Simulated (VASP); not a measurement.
# BeCd3S4 (F-43m) in VASP: single point with PBE

Aim: the single point of BeCd3S4 with PBE.

Everything below comes from runs of VASP 6.6.1. Logs are shortened: lines on timing, memory, paths and dates and some standing lists are left out, and cuts for length are marked.

## 1. The cell of the first run

It takes space group F-43m (No. 216, cubic). The conventional cell has a = 10.315 Å, b = 10.315 Å, c = 10.315 Å, α = 90.00°, β = 90.00°, γ = 90.00°. Within 2.7 Å of Be (site symmetry -43m) lie 4 S at 2.02 Å. Within 5.6 Å of Cd (site symmetry -43m) lie 12 S at 4.24 Å and 4 Be at 4.47 Å and 10 Cd at 4.47 to 5.16 Å. Within 3.2 Å of Cd (site symmetry -43m) lie 4 S at 2.45 Å. Cd (site symmetry -43m) has 12 S at 4.32 Å and 8 Cd at 4.47 Å and 6 Be at 5.16 Å within 5.7 Å. Within 2.7 Å of S (site symmetry 3m) lie 1 Be at 2.02 Å and 1 Cd at 2.45 Å.

The cell was generated, and may not be a known phase.

## 2. Single point, PBE

Input file INCAR:

```
ALGO = Normal
EDIFF = 1E-6
ENCUT = 600
GGA = PE
GGA_COMPAT = False
ISIF = 2
ISMEAR = 0
LASPH = True
LCHARG = True
LELF = True
LREAL = False
LVHAR = True
LWAVE = False
NBANDS = 41
NELM = 120
PREC = Accurate
SIGMA = 0.15
```

Input file KPOINTS:

```
k-points
0
Gamma
  2 2 2
```

Input file POSCAR:

```
BeCd3S4
1.0
    0.0000000000      5.1574062671      5.1574062671
    5.1574062671      0.0000000000      5.1574062671
    5.1574062671      5.1574062671      0.0000000000
Be Cd S
1 3 4
Direct
    0.2500000000      0.2500000000      0.2500000000
    0.5000000000      0.5000000000      0.5000000000
    0.0000000000      0.0000000000      0.0000000000
    0.7500000000      0.7500000000      0.7500000000
    0.1371695630      0.1371695630      0.1371695630
    0.1371695630      0.1371695630      0.5884913111
    0.1371695630      0.5884913111      0.1371695630
    0.5884913111      0.1371695630      0.1371695630
```

Potentials or basis: VASP PAW PBE potentials, release 64 (Be, Cd, S).

Launch:

```sh
> cat potpaw_PBE.64/Be/POTCAR potpaw_PBE.64/Cd/POTCAR potpaw_PBE.64/S/POTCAR > POTCAR
> mpirun -np 1 vasp_std > vasp.out
```

OUTCAR:

```text
EDIFF = 1E-6
   ENCUT = 600
   GGA = PE
   ISIF = 2
   ISMEAR = 0
   LASPH = True
   LREAL = False
   NELM = 120
   PREC = Accurate

 ion  position               nearest neighbor table
   1  0.250  0.250  0.250-   5 2.02   6 2.02   7 2.02   8 2.02
   2  0.500  0.500  0.500-
   3  0.000  0.000  0.000-   6 2.45   7 2.45   8 2.45   5 2.45
   4  0.750  0.750  0.750-
   5  0.137  0.137  0.137-   1 2.02   3 2.45
   6  0.137  0.137  0.588-   1 2.02   3 2.45
   7  0.137  0.588  0.137-   1 2.02   3 2.45
   8  0.588  0.137  0.137-   1 2.02   3 2.45

  LATTYP: Found a face centered cubic cell.
 ALAT       =    10.3148125342

  Lattice vectors:

 A1 = (   0.0000000000,   5.1574062671,   5.1574062671)
 A2 = (   5.1574062671,   0.0000000000,   5.1574062671)
 A3 = (   5.1574062671,   5.1574062671,   0.0000000000)

Analysis of symmetry for initial positions (statically):
=====================================================================
 Subroutine PRICEL returns:
 Original cell was already a primitive cell.

 Routine SETGRP: Setting up the symmetry group for a
 face centered cubic supercell.

 Subroutine GETGRP returns: Found 24 space group operations
 (whereof 24 operations were pure point group operations)
 out of a pool of 48 trial point group operations.

The static configuration has the point symmetry T_d .

Analysis of symmetry for dynamics (positions and initial velocities):
=====================================================================
 Subroutine PRICEL returns:
 Original cell was already a primitive cell.

 Routine SETGRP: Setting up the symmetry group for a
 face centered cubic supercell.

 Subroutine GETGRP returns: Found 24 space group operations
 (whereof 24 operations were pure point group operations)
 out of a pool of 48 trial point group operations.

The dynamic configuration has the point symmetry T_d .

 Subroutine INISYM returns: Found 24 space group operations
 (whereof 24 operations are pure point group operations),
 and found     1 'primitive' translations

----------------------------------------------------------------------------------------

                                     Primitive cell

  volume of cell :     274.3620

  direct lattice vectors                    reciprocal lattice vectors
     0.000000000  5.157406267  5.157406267    -0.096947957  0.096947957  0.096947957
     5.157406267  0.000000000  5.157406267     0.096947957 -0.096947957  0.096947957
     5.157406267  5.157406267  0.000000000     0.096947957  0.096947957 -0.096947957

  length of vectors
     7.293673890  7.293673890  7.293673890     0.167918787  0.167918787  0.167918787

  position of ions in fractional coordinates (direct lattice)
     0.250000000  0.250000000  0.250000000
     0.500000000  0.500000000  0.500000000
     0.000000000  0.000000000  0.000000000
     0.750000000  0.750000000  0.750000000
     0.137169563  0.137169563  0.137169563
     0.137169563  0.137169563  0.588491311
     0.137169563  0.588491311  0.137169563
     0.588491311  0.137169563  0.137169563

  ion indices of the primitive-cell ions
   primitive index   ion index
                 1           1
                 2           2
                 3           3
                 4           4
                 5           5
                 6           6
                 7           7
                 8           8

----------------------------------------------------------------------------------------

 KPOINTS: k-points

Automatic generation of k-mesh.
 Grid dimensions read from file:
 generate k-points for:    2    2    2

 Generating k-lattice:

  Cartesian coordinates                     Fractional coordinates (reciprocal lattice)
    -0.048473978  0.048473978  0.048473978     0.500000000  0.000000000  0.000000000
     0.048473978 -0.048473978  0.048473978     0.000000000  0.500000000  0.000000000
     0.048473978  0.048473978 -0.048473978     0.000000000  0.000000000  0.500000000

  Length of vectors
     0.083959393  0.083959393  0.083959393

  Shift w.r.t. Gamma in fractional coordinates (k-lattice)
     0.000000000  0.000000000  0.000000000

 Subroutine IBZKPT returns following result:
 ===========================================

 Found      3 irreducible k-points:

 Following reciprocal coordinates:
            Coordinates               Weight
  0.000000  0.000000  0.000000      1.000000
  0.500000  0.000000  0.000000      4.000000
  0.500000  0.500000  0.000000      3.000000
   k-points           NKPTS =      3   k-points in BZ     NKDIM =      3   number of bands    NBANDS=     41
   number of dos      NEDOS =    301   number of ions     NIONS =      8
   total plane-waves  NPLWV = 216000
   dimension x,y,z NGX =    60 NGY =   60 NGZ =   60
   dimension x,y,z NGXF=   120 NGYF=  120 NGZF=  120
   ions per type =               1   3   4
   NGX,Y,Z   is equivalent  to a cutoff of  13.68, 13.68, 13.68 a.u.
   NGXF,Y,Z  is equivalent  to a cutoff of  27.35, 27.35, 27.35 a.u.
 SYSTEM =  unknown system
   PREC   = accura    normal or accurate (medium, high low for compatibility)
   ISTART =      0    job   : 0-new  1-cont  2-samecut
   ICHARG =      2    charge: 1-file 2-atom 10-const
   ISPIN  =      1    spin polarized calculation?
   LNONCOLLINEAR =      F non collinear calculations
   LSORBIT =      F    spin-orbit coupling
   LASPH  =      T    aspherical Exc in radial PAW
   ENCUT  =  600.0 eV  44.10 Ry    6.64 a.u.  14.57 14.57 14.57*2*pi/ulx,y,z
   NELM   =    120;   NELMIN=  2; NELMDL= -5     # of ELM steps
   EDIFF  = 0.1E-05   stopping-criterion for ELM
   LREAL  =      F    real-space projection
   EDIFFG = 0.1E-04   stopping-criterion for IOM
   NSW    =      0    number of steps for IOM
   IBRION =     -1    ionic relax: 0-MD 1-quasi-New 2-CG
   NFREE  =      0    steps in history (QN), initial steepest desc. (CG)
   ISIF   =      2    stress and relaxation
   ISYM   =      2    0-nonsym 1-usesym 2-fastsym
   POTIM  = 0.5000    time-step for ionic-motion
   TEBEG  =    0.0;   TEEND  =   0.0 temperature during run
   PSTRESS=    0.0 pullay stress
   NELECT =      62.0000    total number of electrons
   NUPDOWN=      -1.0000    fix difference up-down
   EMIN   =  10.00;   EMAX   =-10.00  energy-range for DOS
   EFERMI =   0.00;   METHOD = LEGACY
   ISMEAR =     0;   SIGMA  =   0.15  broadening in eV -4-tet -1-fermi 0-gaus
   EFERMI_NEDOS =   21; number of points for ismear=-14 and -15
   IALGO  =     38    algorithm
   IMIX   =      4    mixing-type and parameters
     AMIX     =   0.40;   BMIX     =  1.00
     AMIX_MAG =   1.60;   BMIX_MAG =  1.00
  volume/ion in A,a.u.               =      34.30       231.44
  Fermi-wavevector in a.u.,A,eV,Ry     =   0.997158  1.884356 13.528605  0.994324
  Thomas-Fermi vector in A             =   2.129295
   LORBIT       =      0    0 simple, 1 ext, 2 COOP (PROOUT), +10 PAW based schemes
   GGA     = PE    functional components
   LHFCALC =     F    Hartree Fock is set to
   AEXX    =    0.0000 exact exchange contribution
   IVDW    =     0    specifies the selected vdW correction
   LEPSILON=     F    determine dielectric tensor
   LRPA    =     F    only Hartree local field effects (RPA)
 non-spin polarized calculation
 Gauss-broadening in eV      SIGMA  =   0.15
  energy-cutoff  :      600.00
  volume of cell :      274.36
 maximum number of plane-waves:      9257
 NGX is ok and might be reduce to    60

 number of electron      61.9999996 magnetization

 Free energy of the ion-electron system (eV)
  ---------------------------------------------------
  ext. energy  EPLUGINS =         0.00000000
  ---------------------------------------------------
  free energy    TOTEN  =       -18.95482509 eV

  energy without entropy =      -18.67886695  energy(sigma->0) =      -18.81684602

 E-fermi :  -0.8539     XC(G=0):  -7.4504

 val. band max:       -0.8921870233   @ k =   0.5000   0.0000   0.0000
 cond. band min:      -0.8418048489   @ k =   0.5000   0.5000   0.0000
 fundamental gap:      0.0503821743
 Fermi energy:        -0.8538562899

 k-point     1 :       0.0000    0.0000    0.0000
  band No.  band energies     occupation
      1     -13.1121      2.00000
      2     -12.2146      2.00000
      3     -12.2146      2.00000
      4     -12.2146      2.00000
      5      -8.4898      2.00000
      6      -8.4898      2.00000
[... 33 lines left out ...]
     40       4.2284      0.00000
     41       5.3009      0.00000

 k-point     2 :       0.5000    0.0000    0.0000
  band No.  band energies     occupation
      1     -13.0167      2.00000
      2     -12.3372      2.00000
      3     -12.2156      2.00000
      4     -12.2156      2.00000
      5      -8.6682      2.00000
      6      -8.4947      2.00000
[... 33 lines left out ...]
     40       5.1326      0.00000
     41       5.7119      0.00000

 k-point     3 :       0.5000    0.5000    0.0000
  band No.  band energies     occupation
      1     -12.9774      2.00000
      2     -12.3839      2.00000
      3     -12.2167      2.00000
      4     -12.2167      2.00000
      5      -8.7075      2.00000
      6      -8.4968      2.00000
[... 33 lines left out ...]
     40       4.6261      0.00000
     41       5.3353      0.00000

------------------------ aborting loop because EDIFF is reached ----------------------------------------

  FORCE on cell =-STRESS in cart. coord.  units (eV):
  Direction    XX          YY          ZZ          XY          YZ          ZX
  --------------------------------------------------------------------------------------
  -------------------------------------------------------------------------------------
  Total        0.1715414      0.1715414      0.1715414      0.0000000      0.0000000      0.0000000
  in kB        1.0017414      1.0017414      1.0017414      0.0000000      0.0000000      0.0000000
  external PRESSURE =       1.0017414 kB  Pullay stress =       0.0000000 kB

 VOLUME and BASIS-vectors are now :
 -----------------------------------------------------------------------------
  energy-cutoff  :      600.00
  volume of cell :      274.36
      direct lattice vectors                 reciprocal lattice vectors
     0.000000000  5.157406267  5.157406267    -0.096947957  0.096947957  0.096947957
     5.157406267  0.000000000  5.157406267     0.096947957 -0.096947957  0.096947957
     5.157406267  5.157406267  0.000000000     0.096947957  0.096947957 -0.096947957

 POSITION                                       TOTAL-FORCE (eV/Angst)
 -----------------------------------------------------------------------------------
      2.57870      2.57870      2.57870        -0.000000     -0.000000     -0.000000
      5.15741      5.15741      5.15741        -0.000000     -0.000000     -0.000000
      0.00000      0.00000      0.00000        -0.000000     -0.000000     -0.000000
      7.73611      7.73611      7.73611        -0.000000     -0.000000     -0.000000
      1.41488      1.41488      1.41488         0.100956      0.100956      0.100956
      3.74253      3.74253      1.41488        -0.100956     -0.100956      0.100956
      3.74253      1.41488      3.74253        -0.100956      0.100956     -0.100956
      1.41488      3.74253      3.74253         0.100956     -0.100956     -0.100956
 -----------------------------------------------------------------------------------
    total drift:                               -0.000001     -0.000001     -0.000001

  FREE ENERGIE OF THE ION-ELECTRON SYSTEM (eV)
  ---------------------------------------------------
  free  energy   TOTEN  =       -18.9548250864 eV

  energy  without entropy=      -18.6788669546  energy(sigma->0) =      -18.81684602
```

Run time: 84 s. Hardware: 1 thread of Intel Xeon (Emerald Rapids), shared host; peak memory 0.5 GiB.

Results:

```yaml
Free_energy: -18.9548 eV
Pressure: 0.1 GPa
Largest_force: 0.175 eV/Å
Band_gap_on_the_k_mesh: zero (bands 31 and 32 overlap by 0.13 eV)
```

Forces on the atoms (eV/Å):
```
Be   0.000  0.000  0.000
Cd   0.000  0.000  0.000
Cd   0.000  0.000  0.000
Cd   0.000  0.000  0.000
S    0.101  0.101  0.101
S   -0.101 -0.101  0.101
S   -0.101  0.101 -0.101
S    0.101 -0.101 -0.101
```

Caveat: the k points lie up to 0.53 Å⁻¹ apart; semilocal functionals underestimate gaps, and a narrow one can read as zero.

The gap in the log of VASP goes by the Fermi energy; the results here count the filled bands.